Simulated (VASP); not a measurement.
# YMg3 (Fm-3m) in VASP: a series of runs

Runs on YMg3. Level: LDA. Tasks: single point.

Everything below comes from runs of VASP 6.6.1. Logs are shortened: lines on timing, memory, paths and dates and some standing lists are left out, and cuts for length are marked.

## Step 1: The cell of the first run

It takes space group Fm-3m (No. 225, cubic). The conventional cell has a = 7.188 Å, b = 7.188 Å, c = 7.188 Å, α = 90.00°, β = 90.00°, γ = 90.00°. Within 4.1 Å of Y (site symmetry m-3m) lie 14 Mg at 3.11 to 3.59 Å. Mg (site symmetry m-3m) has 8 Mg at 3.11 Å and 6 Y at 3.59 Å within 4.1 Å. Within 4.1 Å of Mg (site symmetry -43m) lie 4 Y at 3.11 Å and 10 Mg at 3.11 to 3.59 Å.

## Step 2: Single point, LDA

INCAR

```
SYSTEM = YMg3
PREC = Accurate
ENCUT = 600
EDIFF = 1E-6
ISMEAR = 1
SIGMA = 0.1
LREAL = .FALSE.
LASPH = .TRUE.
NELM = 120
ALGO = Normal
ISIF = 2
LWAVE = .FALSE.
LCHARG = .FALSE.
GGA = CA
NBANDS = 16
GGA_COMPAT = .FALSE.
```

KPOINTS

```
Automatic mesh
0
G
  6 6 6
  0 0 0
```

POSCAR

```
YMg3
1.0
    0.0000000000      3.5940428799      3.5940428799
    3.5940428799      0.0000000000      3.5940428799
    3.5940428799      3.5940428799      0.0000000000
Y Mg
1 3
Direct
    0.0000000000      0.0000000000      0.0000000000
    0.5000000000      0.5000000000      0.5000000000
    0.2500000000      0.2500000000      0.2500000000
    0.7500000000      0.7500000000      0.7500000000
```

Potentials or basis: VASP PAW LDA potentials, release 64 (Y_sv, Mg).

Run with:

```bash
cat potpaw_LDA.64/Y_sv/POTCAR potpaw_LDA.64/Mg/POTCAR > POTCAR
mpirun -np 1 vasp_std > vasp.out
```

OUTCAR:

```text
SYSTEM = YMg3
   PREC = Accurate
   ENCUT = 600
   EDIFF = 1E-6
   ISMEAR = 1
   LREAL = .FALSE.
   LASPH = .TRUE.
   NELM = 120
   ISIF = 2
   GGA = CA

 ion  position               nearest neighbor table
   1  0.000  0.000  0.000-   4 3.11   4 3.11   4 3.11   3 3.11   4 3.11   3 3.11   3 3.11   3 3.11
                             2 3.59   2 3.59   2 3.59   2 3.59   2 3.59   2 3.59
   2  0.500  0.500  0.500-   3 3.11   3 3.11   3 3.11   3 3.11   4 3.11   4 3.11   4 3.11   4 3.11
                             1 3.59   1 3.59   1 3.59   1 3.59   1 3.59   1 3.59
   3  0.250  0.250  0.250-   1 3.11   1 3.11   1 3.11   1 3.11   2 3.11   2 3.11   2 3.11   2 3.11
                             4 3.59   4 3.59   4 3.59   4 3.59   4 3.59   4 3.59
   4  0.750  0.750  0.750-   2 3.11   2 3.11   2 3.11   1 3.11   2 3.11   1 3.11   1 3.11   1 3.11
                             3 3.59   3 3.59   3 3.59   3 3.59   3 3.59   3 3.59

  LATTYP: Found a face centered cubic cell.
 ALAT       =     7.1880857598

  Lattice vectors:

 A1 = (   0.0000000000,   3.5940428799,   3.5940428799)
 A2 = (   3.5940428799,   0.0000000000,   3.5940428799)
 A3 = (   3.5940428799,   3.5940428799,   0.0000000000)

Analysis of symmetry for initial positions (statically):
=====================================================================
 Subroutine PRICEL returns:
 Original cell was already a primitive cell.

 Routine SETGRP: Setting up the symmetry group for a
 face centered cubic supercell.

 Subroutine GETGRP returns: Found 48 space group operations
 (whereof 48 operations were pure point group operations)
 out of a pool of 48 trial point group operations.

The static configuration has the point symmetry O_h .

Analysis of symmetry for dynamics (positions and initial velocities):
=====================================================================
 Subroutine PRICEL returns:
 Original cell was already a primitive cell.

 Routine SETGRP: Setting up the symmetry group for a
 face centered cubic supercell.

 Subroutine GETGRP returns: Found 48 space group operations
 (whereof 48 operations were pure point group operations)
 out of a pool of 48 trial point group operations.

The dynamic configuration has the point symmetry O_h .

 Subroutine INISYM returns: Found 48 space group operations
 (whereof 48 operations are pure point group operations),
 and found     1 'primitive' translations

----------------------------------------------------------------------------------------

                                     Primitive cell

  volume of cell :      92.8495

  direct lattice vectors                    reciprocal lattice vectors
     0.000000000  3.594042880  3.594042880    -0.139119097  0.139119097  0.139119097
     3.594042880  0.000000000  3.594042880     0.139119097 -0.139119097  0.139119097
[... 89 lines left out ...]
   TEBEG  =    0.0;   TEEND  =   0.0 temperature during run
   PSTRESS=    0.0 pullay stress
   NELECT =      17.0000    total number of electrons
   NUPDOWN=      -1.0000    fix difference up-down
   EMIN   =  10.00;   EMAX   =-10.00  energy-range for DOS
   EFERMI =   0.00;   METHOD = LEGACY
   ISMEAR =     1;   SIGMA  =   0.10  broadening in eV -4-tet -1-fermi 0-gaus
   EFERMI_NEDOS =   21; number of points for ismear=-14 and -15
   IALGO  =     38    algorithm
   IMIX   =      4    mixing-type and parameters
     AMIX     =   0.40;   BMIX     =  1.00
     AMIX_MAG =   1.60;   BMIX_MAG =  1.00
  volume/ion in A,a.u.               =      23.21       156.64
  Fermi-wavevector in a.u.,A,eV,Ry     =   0.929604  1.756696 11.757654  0.864163
  Thomas-Fermi vector in A             =   2.055904
   LORBIT       =      0    0 simple, 1 ext, 2 COOP (PROOUT), +10 PAW based schemes
   GGA     = CA    functional components
   LHFCALC =     F    Hartree Fock is set to
   AEXX    =    0.0000 exact exchange contribution
   IVDW    =     0    specifies the selected vdW correction
   LEPSILON=     F    determine dielectric tensor
   LRPA    =     F    only Hartree local field effects (RPA)
 non-spin polarized calculation
 Methfessel and Paxton  Order N= 1 SIGMA  =   0.10
  energy-cutoff  :      600.00
  volume of cell :       92.85
 maximum number of plane-waves:      3138
 NGX is ok and might be reduce to    42

 number of electron      17.0000000 magnetization

 Free energy of the ion-electron system (eV)
  ---------------------------------------------------
  ext. energy  EPLUGINS =         0.00000000
  ---------------------------------------------------
  free energy    TOTEN  =       -12.90124733 eV

  energy without entropy =      -12.89682211  energy(sigma->0) =      -12.89977226

 E-fermi :   2.9747     XC(G=0):  -9.3115

 val. band max:        2.9594820415   @ k =   0.5000   0.1667   0.0000
 cond. band min:       2.9923986054   @ k =   0.5000   0.5000   0.0000
 fundamental gap:      0.0329165639
 Fermi energy:         2.9746686009

 k-point     1 :       0.0000    0.0000    0.0000
  band No.  band energies     occupation
      1     -39.6305      2.00000
      2     -19.7858      2.00000
      3     -19.7858      2.00000
      4     -19.7858      2.00000
      5      -3.5089      2.00000
      6       2.2834      2.00000
[... 281 lines left out ...]
      3     -19.7952      2.00000
      4     -19.7925      2.00000
      5      -0.5141      2.00000
      6      -0.2351      2.00000
[... 8 lines left out ...]
     15       8.3828      0.00000
     16       8.3911      0.00000

------------------------ aborting loop because EDIFF is reached ----------------------------------------

  FORCE on cell =-STRESS in cart. coord.  units (eV):
  Direction    XX          YY          ZZ          XY          YZ          ZX
  --------------------------------------------------------------------------------------
  -------------------------------------------------------------------------------------
  Total       -0.5664251     -0.5664251     -0.5664251      0.0000000      0.0000000     -0.0000000
  in kB       -9.7740225     -9.7740225     -9.7740225      0.0000000      0.0000000     -0.0000000
  external PRESSURE =      -9.7740225 kB  Pullay stress =       0.0000000 kB

 VOLUME and BASIS-vectors are now :
 -----------------------------------------------------------------------------
  energy-cutoff  :      600.00
  volume of cell :       92.85
      direct lattice vectors                 reciprocal lattice vectors
     0.000000000  3.594042880  3.594042880    -0.139119097  0.139119097  0.139119097
     3.594042880  0.000000000  3.594042880     0.139119097 -0.139119097  0.139119097
     3.594042880  3.594042880  0.000000000     0.139119097  0.139119097 -0.139119097

 POSITION                                       TOTAL-FORCE (eV/Angst)
 -----------------------------------------------------------------------------------
      0.00000      0.00000      0.00000         0.000000     -0.000000     -0.000000
      3.59404      3.59404      3.59404         0.000000     -0.000000     -0.000000
      1.79702      1.79702      1.79702         0.000000      0.000000      0.000000
      5.39106      5.39106      5.39106        -0.000000     -0.000000     -0.000000
 -----------------------------------------------------------------------------------
    total drift:                               -0.000000      0.000000      0.000000

  FREE ENERGIE OF THE ION-ELECTRON SYSTEM (eV)
  ---------------------------------------------------
  free  energy   TOTEN  =       -12.9012473288 eV

  energy  without entropy=      -12.8968221076  energy(sigma->0) =      -12.89977226
```

OSZICAR:

```text
N       E                     dE             d eps       ncg     rms          rms(c)
DAV:   1     0.369995650773E+02    0.37000E+02   -0.73877E+03   512   0.980E+02
DAV:   2    -0.107226329477E+02   -0.47722E+02   -0.45809E+02   640   0.175E+02
DAV:   3    -0.132130366024E+02   -0.24904E+01   -0.24388E+01   800   0.242E+01
DAV:   4    -0.132638588319E+02   -0.50822E-01   -0.50700E-01   624   0.373E+00
DAV:   5    -0.132652601383E+02   -0.14013E-02   -0.14011E-02   816   0.496E-01    0.224E+01
DAV:   6    -0.129448385057E+02    0.32042E+00   -0.56764E-01   664   0.351E+00    0.153E+01
DAV:   7    -0.129216616885E+02    0.23177E-01   -0.44097E-01   736   0.288E+00    0.144E+00
DAV:   8    -0.129022461480E+02    0.19416E-01   -0.14114E-01   600   0.191E+00    0.305E-01
DAV:   9    -0.129021082868E+02    0.13786E-03   -0.16881E-02   568   0.747E-01    0.174E-01
DAV:  10    -0.129012375919E+02    0.87069E-03   -0.24862E-03   632   0.268E-01    0.229E-02
DAV:  11    -0.129012543221E+02   -0.16730E-04   -0.34912E-04   688   0.951E-02    0.305E-02
DAV:  12    -0.129012500662E+02    0.42559E-05   -0.80919E-05   584   0.556E-02    0.218E-02
DAV:  13    -0.129012472661E+02    0.28001E-05   -0.14884E-05   600   0.236E-02    0.203E-03
DAV:  14    -0.129012473288E+02   -0.62700E-07   -0.74878E-07   440   0.553E-03
   1 F= -.12901247E+02 E0= -.12899772E+02  d E =-.442522E-02
```

It took 41 s on 1 thread of Intel Xeon 8481C, shared host; peak memory 0.23 GiB.

What came out:

- Free energy: -12.9012 eV
- Pressure: -1.0 GPa
- Band gap on the k mesh: zero (an odd number of electrons rules out a gap without spin polarisation)

## Step 3: Single point, LDA

This run uses another cell than the first one, of 22.87 Å³/atom.

INCAR

```
PREC     = Accurate       # precision mode
ENCUT    = 600            # plane-wave cutoff, eV
EDIFF    = 1E-6           # SCF threshold, eV
ISMEAR   = 1              # smearing method
SIGMA    = 0.1            # smearing width, eV
LREAL    = False          # projectors in reciprocal space
LASPH    = True           # aspherical terms in the spheres
NELM     = 120            # most SCF steps
ALGO     = Normal         # electronic algorithm
ISIF     = 2              # what is computed and relaxed
LWAVE    = False          # write WAVECAR
LCHARG   = False          # write CHGCAR
NBANDS   = 16             # bands
GGA_COMPAT= False
```

KPOINTS

```
Automatic mesh
0
Gamma
  6 6 6
```

POSCAR

```
YMg3
1.0
    0.0000000000      3.5762502970      3.5762502970
    3.5762502970      0.0000000000      3.5762502970
    3.5762502970      3.5762502970      0.0000000000
Y Mg
1 3
Direct
    0.0000000000      0.0000000000      0.0000000000
    0.5000000000      0.5000000000      0.5000000000
    0.2500000000      0.2500000000      0.2500000000
    0.7500000000      0.7500000000      0.7500000000
```

Potentials or basis: VASP PAW LDA potentials, release 64 (Y_sv, Mg).

Run with:

```bash
cat potpaw_LDA.64/Y_sv/POTCAR potpaw_LDA.64/Mg/POTCAR > POTCAR
mpirun -np 1 vasp_std > vasp.out
```

OUTCAR:

```text
PREC = Accurate
   ENCUT = 600
   EDIFF = 1E-6
   ISMEAR = 1
   LREAL = False
   LASPH = True
   NELM = 120
   ISIF = 2

 ion  position               nearest neighbor table
   1  0.000  0.000  0.000-   3 3.10   4 3.10   4 3.10   4 3.10   4 3.10   3 3.10   3 3.10   3 3.10
                             2 3.58   2 3.58   2 3.58   2 3.58   2 3.58   2 3.58
   2  0.500  0.500  0.500-   3 3.10   4 3.10   3 3.10   3 3.10   3 3.10   4 3.10   4 3.10   4 3.10
                             1 3.58   1 3.58   1 3.58   1 3.58   1 3.58   1 3.58
   3  0.250  0.250  0.250-   1 3.10   2 3.10   1 3.10   1 3.10   1 3.10   2 3.10   2 3.10   2 3.10
                             4 3.58   4 3.58   4 3.58   4 3.58   4 3.58   4 3.58
   4  0.750  0.750  0.750-   1 3.10   2 3.10   2 3.10   2 3.10   2 3.10   1 3.10   1 3.10   1 3.10
                             3 3.58   3 3.58   3 3.58   3 3.58   3 3.58   3 3.58

  LATTYP: Found a face centered cubic cell.
 ALAT       =     7.1525005940

  Lattice vectors:

 A1 = (   0.0000000000,   3.5762502970,   3.5762502970)
 A2 = (   3.5762502970,   0.0000000000,   3.5762502970)
 A3 = (   3.5762502970,   3.5762502970,   0.0000000000)

Analysis of symmetry for initial positions (statically):
=====================================================================
 Subroutine PRICEL returns:
 Original cell was already a primitive cell.

 Routine SETGRP: Setting up the symmetry group for a
 face centered cubic supercell.

 Subroutine GETGRP returns: Found 48 space group operations
 (whereof 48 operations were pure point group operations)
 out of a pool of 48 trial point group operations.

The static configuration has the point symmetry O_h .

Analysis of symmetry for dynamics (positions and initial velocities):
=====================================================================
 Subroutine PRICEL returns:
 Original cell was already a primitive cell.

 Routine SETGRP: Setting up the symmetry group for a
 face centered cubic supercell.

 Subroutine GETGRP returns: Found 48 space group operations
 (whereof 48 operations were pure point group operations)
 out of a pool of 48 trial point group operations.

The dynamic configuration has the point symmetry O_h .
[... 118 lines left out ...]
   LORBIT       =      0    0 simple, 1 ext, 2 COOP (PROOUT), +10 PAW based schemes
   GGA     = CA    functional components
   LHFCALC =     F    Hartree Fock is set to
   AEXX    =    0.0000 exact exchange contribution
   IVDW    =     0    specifies the selected vdW correction
   LEPSILON=     F    determine dielectric tensor
   LRPA    =     F    only Hartree local field effects (RPA)
 non-spin polarized calculation
 Methfessel and Paxton  Order N= 1 SIGMA  =   0.10
  energy-cutoff  :      600.00
  volume of cell :       91.48
 maximum number of plane-waves:      3119
   NGX = 21   NGY = 21   NGZ = 21

 number of electron      16.9999999 magnetization

 Free energy of the ion-electron system (eV)
  ---------------------------------------------------
  ext. energy  EPLUGINS =         0.00000000
  ---------------------------------------------------
  free energy    TOTEN  =       -12.90682387 eV

  energy without entropy =      -12.90188889  energy(sigma->0) =      -12.90517888

 E-fermi :   3.0578     XC(G=0):  -9.3647

 val. band max:        3.0474580895   @ k =   0.5000   0.1667   0.0000
 cond. band min:       3.0857488102   @ k =   0.5000   0.3333   0.1667
 fundamental gap:      0.0382907207
 Fermi energy:         3.0577560133

 k-point     1 :       0.0000    0.0000    0.0000
  band No.  band energies     occupation
      1     -39.5133      2.00000
      2     -19.6746      2.00000
      3     -19.6746      2.00000
      4     -19.6746      2.00000
      5      -3.4805      2.00000
      6       2.3451      2.00000
[... 281 lines left out ...]
      3     -19.6846      2.00000
      4     -19.6818      2.00000
      5      -0.4645      2.00000
      6      -0.1699      2.00000
[... 8 lines left out ...]
     15       8.5106      0.00000
     16       8.5453      0.00000

------------------------ aborting loop because EDIFF is reached ----------------------------------------

  FORCE on cell =-STRESS in cart. coord.  units (eV):
  Direction    XX          YY          ZZ          XY          YZ          ZX
  --------------------------------------------------------------------------------------
  -------------------------------------------------------------------------------------
  Total       -0.1892221     -0.1892221     -0.1892221      0.0000000      0.0000000     -0.0000000
  in kB       -3.3141232     -3.3141232     -3.3141232      0.0000000      0.0000000     -0.0000000
  external PRESSURE =      -3.3141232 kB  Pullay stress =       0.0000000 kB

 VOLUME and BASIS-vectors are now :
 -----------------------------------------------------------------------------
  energy-cutoff  :      600.00
  volume of cell :       91.48
      direct lattice vectors                 reciprocal lattice vectors
     0.000000000  3.576250297  3.576250297    -0.139811243  0.139811243  0.139811243
     3.576250297  0.000000000  3.576250297     0.139811243 -0.139811243  0.139811243
     3.576250297  3.576250297  0.000000000     0.139811243  0.139811243 -0.139811243

 POSITION                                       TOTAL-FORCE (eV/Angst)
 -----------------------------------------------------------------------------------
      0.00000      0.00000      0.00000         0.000000      0.000000      0.000000
      3.57625      3.57625      3.57625         0.000000      0.000000      0.000000
      1.78813      1.78813      1.78813        -0.000000     -0.000000     -0.000000
      5.36438      5.36438      5.36438        -0.000000     -0.000000      0.000000
 -----------------------------------------------------------------------------------
    total drift:                               -0.000000      0.000000     -0.000000

  FREE ENERGIE OF THE ION-ELECTRON SYSTEM (eV)
  ---------------------------------------------------
  free  energy   TOTEN  =       -12.9068238746 eV

  energy  without entropy=      -12.9018888879  energy(sigma->0) =      -12.90517888
```

OSZICAR:

```text
N       E                     dE             d eps       ncg     rms          rms(c)
DAV:   1     0.398326272350E+02    0.39833E+02   -0.73331E+03   512   0.979E+02
DAV:   2    -0.107368726599E+02   -0.50569E+02   -0.47991E+02   648   0.174E+02
DAV:   3    -0.132119332465E+02   -0.24751E+01   -0.24306E+01   840   0.248E+01
DAV:   4    -0.132649578410E+02   -0.53025E-01   -0.53014E-01   600   0.395E+00
DAV:   5    -0.132662513133E+02   -0.12935E-02   -0.12934E-02   824   0.481E-01    0.227E+01
DAV:   6    -0.129495213363E+02    0.31673E+00   -0.55568E-01   648   0.350E+00    0.155E+01
DAV:   7    -0.129279517290E+02    0.21570E-01   -0.45074E-01   752   0.292E+00    0.143E+00
DAV:   8    -0.129078617323E+02    0.20090E-01   -0.14563E-01   600   0.194E+00    0.327E-01
DAV:   9    -0.129075044728E+02    0.35726E-03   -0.16070E-02   560   0.745E-01    0.166E-01
DAV:  10    -0.129068192306E+02    0.68524E-03   -0.19328E-03   616   0.243E-01    0.239E-02
DAV:  11    -0.129068327433E+02   -0.13513E-04   -0.35888E-04   720   0.943E-02    0.334E-02
DAV:  12    -0.129068267233E+02    0.60200E-05   -0.10059E-04   592   0.627E-02    0.232E-02
DAV:  13    -0.129068237958E+02    0.29275E-05   -0.17295E-05   576   0.270E-02    0.240E-03
DAV:  14    -0.129068238746E+02   -0.78837E-07   -0.93679E-07   480   0.637E-03
   1 F= -.12906824E+02 E0= -.12905179E+02  d E =-.493499E-02
```

It took 31 s on 1 thread of Intel Xeon 8481C, shared host; peak memory 0.22 GiB.

Results:

```
Free energy            : -12.9068 eV
Pressure               : -0.3 GPa
Band gap on the k mesh : zero (an odd number of electrons rules out a gap without spin polarisation)
```

The gap in the log of VASP goes by the Fermi energy; the results here count the filled bands.